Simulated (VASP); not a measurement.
Runs of VASP 6.6.1 on BN. The structure is that of space group P6_3/mmc (No. 194), or close to it. The cells are those of the table. 

```csv
task,cell,k mesh,smearing,gap on the mesh (eV),pressure (GPa),relaxed volume (Å³/atom)
relaxation of cell and atoms,"relaxed from a = 2.504, b = 2.504, c = 6.867 Å, angles 90.0, 90.0, 120.0°, 4 atoms",6 × 6 × 2,gaussian 0.02 eV,4.23,0.0,(b)
relaxation of cell and atoms,"relaxed from a = 2.550, b = 2.550, c = 4.210 Å, angles 90.0, 90.0, 120.0°, 4 atoms",9 × 9 × 6,gaussian 0.1 eV,4.05,0.2,7.79
single point,"a = 2.550, b = 2.550, c = 4.210 Å, angles 90.0, 90.0, 120.0°, 4 atoms",9 × 9 × 4,gaussian 0.1 eV,(c),23.5,-
single point,"a = 2.504, b = 2.504, c = 7.052 Å, angles 90.0, 90.0, 120.0°, 4 atoms",6 × 6 × 2,gaussian 0.02 eV,(a),0.3,-
```

Alike in all rows: level PBEsol; potentials or basis VASP PAW PBE potentials, release 64 (B, N); no spin polarisation; cutoff (eV) 600.

Question: Fill in the values left out.

Answer: (a) 4.27; (b) 9.36; (c) 3.12.

Caveats: some runs use coarse meshes; the PAW data sets were made with another functional, which shifts forces and pressure a little; this functional lacks dispersion, which binds layers or chains, so the pressure and a relaxed spacing across them are unreliable (at least some runs); the volume moved by over 15 % at a fixed basis, so the end points are rough (at least some runs); the stress differs along the axes, from 2 to 66 GPa (at least some runs).

A k mesh can miss the band edges.

Wall-clock times with 4 atoms in the input: PBEsol single point (2 runs), 13 to 19 s each; PBEsol cell relaxation (2 runs), 26 to 61 s each. They ran on one MPI rank of Intel Xeon (Emerald Rapids) or Intel Xeon 8481C. Launch command: `mpirun -np 1 vasp_std > vasp.out`. The times give a sense of scale, and aren't a controlled comparison. The hosts were shared, so the times are rough.
